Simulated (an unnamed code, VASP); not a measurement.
# One calculation of SnO, two programs

```
Sn O
1.0
     2.68469   -2.68563    0.00000
     2.68469    2.68563    0.00000
     0.00000    0.00000    9.46960
Sn O
4 4
Direct
  0.00007 0.99993 0.00064
  0.99993 0.00007 0.50064
  0.49993 0.50007 0.25637
  0.50007 0.49993 0.75637
  0.99989 0.50013 0.37849
  0.00011 0.49987 0.87849
  0.49987 0.00011 0.37849
  0.50013 0.99989 0.87849
```

Alike in both runs: functional PBEsol; k mesh 6 × 6 × 2; occupations gaussian, width 0.1 eV; no spin polarisation.

The unnamed code relaxed the structure, and its values are those at the end. VASP's run is a single point on that final structure, the one shown.

```csv
,VASP,unnamed code
version,VASP 6.6.1,unnamed code
potentials or method,"VASP PAW PBE potentials, release 64 (Sn_d, O)","scalar-relativistic, plane waves, PAW"
plane-wave cutoff (eV),520,420
valence electrons in the cell,80,80
```

VASP gave:

| Quantity | Value |
| --- | --- |
| gap on the k mesh at the Fermi level (eV) | none |
| pressure (GPa) | 0.3 |
| rms of the force components (eV/Å) | 0.037 |

Problem. Estimate the unnamed code's values.

Solution. gap on the k mesh at the Fermi level (eV): none; pressure (GPa): 0.1; rms of the force components (eV/Å): 0.002.

VASP's potentials were made for PBE, not for PBEsol. A gap of «none» marks a metal or a gap that the smearing closes.

Time and hardware:

- unnamed code: 145 s of wall time on 2 threads of an Intel Xeon at 2.5 GHz (Skylake/Cascade Lake), started by `dft run input.yaml --threads 2 --pin off --max-ram 5120MiB --backend cpu --events-out ev --progress --plain --runs-dir out`.

Each run was timed once on a host shared with other jobs, which can slow it. The unnamed code's time covers its whole relaxation, of 9 steps. The unnamed code was a development build. These times show the scale of the cost.
